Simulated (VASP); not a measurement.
Wanted: the native input for a VASP 6.6.1 run.

| Quantity | Value |
| --- | --- |
| Task | single point |
| Functional | revPBE |
| Potentials or basis | VASP PAW PBE potentials, release 64 (Rb_sv) |
| Cutoff | 520 eV |
| k mesh | 6 × 6 × 6 |
| Occupations | fermi-dirac, width 0.1 eV |
| Spin | no spin polarisation |
| Dipole correction | no |
| Further INCAR settings | ALGO = Normal; EDIFF = 1e-06; NBANDS = 16 |

The structure of Rb lies in POSCAR:

```
Rb
1.0
    0.0000000000      5.4605040938      5.4605040938
    5.4605040938      0.0000000000      5.4605040938
    5.4605040938      5.4605040938      0.0000000000
Rb
2
Direct
    0.1250000000      0.1250000000      0.1250000000
    0.8750000000      0.8750000000      0.8750000000
```

This isn't the form of Rb at room conditions, which is bcc.

These files were run (other wordings do the same):

INCAR

```
ALGO = Normal ; EDIFF = 1E-6
ENCUT = 520 ; GGA = RE
ISIF = 2 ; ISMEAR = -1
LASPH = T ; LCHARG = T
LELF = T ; LREAL = F
LVHAR = T ; LWAVE = F
NBANDS = 16 ; NELM = 60
PREC = Accurate ; SIGMA = 0.1
```

KPOINTS

```
k-points
0
Gamma
  6 6 6
```

Potentials or basis: VASP PAW PBE potentials, release 64 (Rb_sv).

Run with:

```sh
$ cat potpaw_PBE.64/Rb_sv/POTCAR > POTCAR
$ mpirun -np 1 vasp_std > vasp.out
```

It gave:

- Pressure: 0.0 GPa
- Band gap on the k mesh: zero (bands 9 and 10 overlap by 0.07 eV)

Caveat: the PAW data sets were made with another functional, which shifts forces and pressure a little.

Run time: 3.6 min on 1 thread of Oxide Virtual Turin-like Processor (shared host), peak memory 0.45 GiB.
